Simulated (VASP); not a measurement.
# Zr (P6_3/mmc) in VASP: elastic constants with r2SCAN

Aim: the elastic constants of Zr with r2SCAN.

Program: VASP 6.6.1. These are calculated values, not measurements. Logs are shortened: lines on timing, memory, paths and dates and some standing lists are left out, and cuts for length are marked.

### Step 1. The cell of the first run

Symmetry: P6_3/mmc, No. 194, hexagonal system. The conventional cell has a = 3.232 Å, b = 3.232 Å, c = 5.147 Å, α = 90.00°, β = 90.00°, γ = 120.00°. Zr (site symmetry -6m2) has 12 Zr at 3.18 to 3.23 Å within 4.2 Å.

### Step 2. Elastic constants, r2SCAN

Contents of INCAR:

```
SYSTEM = Zr
PREC = Accurate ; ENCUT = 550
EDIFF = 1E-8 ; ISMEAR = -1
SIGMA = 0.05 ; LREAL = .FALSE.
LASPH = .TRUE. ; NELM = 120
ALGO = Normal ; ISIF = 3
LWAVE = .FALSE. ; LCHARG = .TRUE.
METAGGA = R2SCAN ; LMIXTAU = .TRUE.
NBANDS = 19 ; IBRION = 6
NFREE = 2 ; POTIM = 0.015
NSW = 1 ; GGA_COMPAT = .FALSE.
KPAR = 4
```

Contents of KPOINTS:

```
regular mesh
0
G
  8 8 5
  0 0 0
```

Contents of POSCAR:

```
Zr
1.0
    3.2320000000      0.0000000000      0.0000000000
   -1.6160000000      2.7989941050      0.0000000000
    0.0000000000      0.0000000000      5.1470000000
Zr
2
Direct
    0.6666666667      0.3333333333      0.7500000000
    0.3333333333      0.6666666667      0.2500000000
```

Potentials or basis: VASP PAW PBE potentials, release 64 (Zr_sv).

Command:

```console
> cat potpaw_PBE.64/Zr_sv/POTCAR > POTCAR
> mpirun -np 4 vasp_std > vasp.out
```

OUTCAR:

```text
SYSTEM = Zr
   PREC = Accurate
   ENCUT = 550
   EDIFF = 1E-8
   ISMEAR = -1
   LREAL = .FALSE.
   LASPH = .TRUE.
   NELM = 120
   ISIF = 3
   METAGGA = R2SCAN
   IBRION = 6
   NFREE = 2
   POTIM = 0.015
   NSW = 1

 ion  position               nearest neighbor table
   1  0.667  0.333  0.750-   2 3.18   2 3.18   2 3.18   2 3.18   2 3.18   2 3.18
   2  0.333  0.667  0.250-   1 3.18   1 3.18   1 3.18   1 3.18   1 3.18   1 3.18

  LATTYP: Found a hexagonal cell.
 ALAT       =     3.2320000000
 C/A-ratio  =     1.5925123762

  Lattice vectors:

 A1 = (   3.2320000000,   0.0000000000,   0.0000000000)
 A2 = (  -1.6160000000,   2.7989941050,   0.0000000000)
 A3 = (   0.0000000000,   0.0000000000,   5.1470000000)

Analysis of symmetry for initial positions (statically):
=====================================================================
 Subroutine PRICEL returns:
 Original cell was already a primitive cell.

 Routine SETGRP: Setting up the symmetry group for a
 hexagonal supercell.

 Subroutine GETGRP returns: Found 24 space group operations
 (whereof 12 operations were pure point group operations)
 out of a pool of 24 trial point group operations.

The static configuration has the point symmetry D_3d.
 The point group associated with its full space group is D_6h.

Analysis of symmetry for dynamics (positions and initial velocities):
=====================================================================
 Subroutine PRICEL returns:
 Original cell was already a primitive cell.

 Routine SETGRP: Setting up the symmetry group for a
 hexagonal supercell.

 Subroutine GETGRP returns: Found 24 space group operations
 (whereof 12 operations were pure point group operations)
 out of a pool of 24 trial point group operations.

The dynamic configuration has the point symmetry D_3d.
 The point group associated with its full space group is D_6h.
[... 872 lines left out ...]
     18      13.6854      0.00000
     19      14.0430      0.00000

 [... further k-points ...]

------------------------ aborting loop because EDIFF is reached ----------------------------------------

  FORCE on cell =-STRESS in cart. coord.  units (eV):
  Direction    XX          YY          ZZ          XY          YZ          ZX
  --------------------------------------------------------------------------------------
  -------------------------------------------------------------------------------------
  Total        0.2695260      0.2695260      0.3415988      0.0000000      0.0000000      0.0000000
  in kB        9.2743565      9.2743565     11.7543708      0.0000000      0.0000000      0.0000000
  external PRESSURE =      10.1010279 kB  Pullay stress =       0.0000000 kB
[... 17 lines left out ...]
  FREE ENERGIE OF THE ION-ELECTRON SYSTEM (eV)
  ---------------------------------------------------
  free  energy   TOTEN  =       -45.5050819010 eV

  energy  without entropy=      -45.4910661990  energy(sigma->0) =      -45.49807405

 INTERNAL STRAIN TENSORS FROM STRAINED CELLS
 ============================================

 INTERNAL STRAIN TENSOR FOR ION    1 for displacements in x,y,z  (eV/Angst):
          X           Y           Z          XY          YZ          ZX
  --------------------------------------------------------------------------------
  x    -0.00000     0.00000    -0.00000     2.36376    -0.00000     0.00000
  y     2.36595    -2.34866    -0.00000     0.00003     0.00003    -0.00006
  z     0.00000    -0.00000     0.00000     0.00000    -0.00839     0.00000

 INTERNAL STRAIN TENSORS FROM DISPLACED ATOMS
 ============================================

 INTERNAL STRAIN TENSOR FOR ION    1 for displacements in x,y,z  (eV/Angst):
          X           Y           Z          XY          YZ          ZX
  --------------------------------------------------------------------------------
  x     0.00000     0.00000     0.00000     2.37390     0.00000     0.00000
  y     2.37390    -2.37390     0.00000     0.00000     0.00000     0.00000
  z     0.00000     0.00000    -0.00000     0.00000    -0.00000     0.00000

 INTERNAL STRAIN TENSOR FOR ION    2 for displacements in x,y,z  (eV/Angst):
          X           Y           Z          XY          YZ          ZX
  --------------------------------------------------------------------------------
  x     0.00000     0.00000     0.00000    -2.37390     0.00000     0.00000
  y    -2.37390     2.37390    -0.00000     0.00000     0.00000     0.00000
  z    -0.00000    -0.00000     0.00000     0.00000     0.00000     0.00000

 Eigenvectors and eigenvalues of the dynamical matrix
 ----------------------------------------------------

   1 f  =    4.434098 THz    27.860258 2PiTHz  147.905581 cm-1    18.337947 meV
             X         Y         Z           dx          dy          dz
      1.616000  0.932998  3.860250     0.000000    0.000000   -0.707107
     -0.000000  1.865996  1.286750     0.000000    0.000000    0.707107
[... 16 lines left out ...]
   5 f  =    0.000000 THz     0.000000 2PiTHz    0.000000 cm-1     0.000000 meV
             X         Y         Z           dx          dy          dz
      1.616000  0.932998  3.860250     0.000000   -0.000000    0.707107
     -0.000000  1.865996  1.286750     0.000000    0.000000    0.707107

   6 f/i=    0.000000 THz     0.000000 2PiTHz    0.000001 cm-1     0.000000 meV
             X         Y         Z           dx          dy          dz
      1.616000  0.932998  3.860250     0.686093   -0.171105   -0.000000
     -0.000000  1.865996  1.286750     0.686093   -0.171105    0.000000

--------------------------------------------------------------------------------------------------------

 ELASTIC MODULI CONTR FROM IONIC RELAXATION (kBar)
 Direction    XX          YY          ZZ          XY          YZ          ZX
 --------------------------------------------------------------------------------
 XX        -151.1997    151.1997     -0.0000      0.0000      0.0000      0.0000
 YY         151.1997   -151.1997      0.0000      0.0000      0.0000      0.0000
 ZZ          -0.0000      0.0000     -0.0000      0.0000     -0.0000      0.0000
 XY           0.0000      0.0000      0.0000   -151.1997      0.0000      0.0000
 YZ           0.0000      0.0000     -0.0000      0.0000     -0.0000      0.0000
 ZX           0.0000      0.0000      0.0000      0.0000      0.0000      0.0000
 --------------------------------------------------------------------------------

 TOTAL ELASTIC MODULI (kBar)
 Direction    XX          YY          ZZ          XY          YZ          ZX
 --------------------------------------------------------------------------------
 XX        1505.8446    677.9661    623.9952      0.0000      0.0000     -0.0000
 YY         677.9661   1505.8446    623.9952      0.0000      0.0000      0.0000
 ZZ         623.9952    623.9952   1910.0923      0.0000     -0.0000      0.0000
 XY           0.0000      0.0000      0.0000    413.9392      0.0000     -0.0000
 YZ           0.0000      0.0000     -0.0000      0.0000    332.0389      0.0000
 ZX          -0.0000      0.0000      0.0000      0.0000      0.0000    332.0390
 --------------------------------------------------------------------------------
```

stdout:

```text
POSCAR found type information on POSCAR Zr
 POSCAR found :  1 types and       2 ions
 scaLAPACK will be used
 -----------------------------------------------------------------------------
|                                                                             |
|                                                                             |
|     You enforced a specific xc type in the INCAR file but a different       |
|     I HOPE YOU KNOW WHAT YOU ARE DOING!                                     |
[... 32 lines left out ...]
 Finite differences progress:
 bond charge predicted
 Finite differences progress:
 bond charge predicted
 Finite differences progress:
 bond charge predicted
 Finite differences progress:
 bond charge predicted
 Finite differences progress:
 bond charge predicted
 Finite differences progress:
 bond charge predicted
 Finite differences progress:
```

It took 32 min on 4 MPI ranks of Intel Xeon Platinum 8175M at 2.50GHz (Skylake/Cascade Lake), shared host; peak memory 0.31 GiB.

What came out:

```yaml
Voigt_bulk_modulus: 98 GPa
Highest_phonon_frequency_at_Γ: 148 cm⁻¹
```

Phonon frequencies in cm⁻¹ (negative: imaginary):
| q point | frequencies |
| --- | --- |
| (0.000, 0.000, 0.000) | 0 0 0 87 87 148 |

Elastic tensor in Voigt notation (GPa, in the Cartesian axes of the cell as first typed):
```
152  69  63   0   0   0
 69 152  63   0   0   0
 63  63 192   0   0   0
  0   0   0  33   0   0
  0   0   0   0  33   0
  0   0   0   0   0  41
```

Clamped-ion elastic tensor (GPa):
```
167  54  63   0   0   0
 54 167  63   0   0   0
 63  63 192   0   0   0
  0   0   0  33   0   0
  0   0   0   0  33   0
  0   0   0   0   0  57
```

Pressure term: the cell is under a pressure of 1.0 GPa, the mean of the first three numbers on the first "in kB" line of OUTCAR. That line isn't among those quoted here. By the convention of its IBRION = 6 tables, VASP leaves the pressure out of the nine constants of the upper-left block (C11, C12, …, C33). The slopes of stress against strain, which give the moduli and decide stability, include it. So 1.0 GPa was added to those nine, and the others, such as C44, are unchanged. That makes C11 152 GPa in place of 151, and the Voigt bulk modulus 98 GPa in place of 97. The table in the OUTCAR excerpt is as VASP printed it.

Caveat: the cell is under stress, which shifts elastic constants; the PAW data sets were made with another functional, which shifts forces and pressure a little.
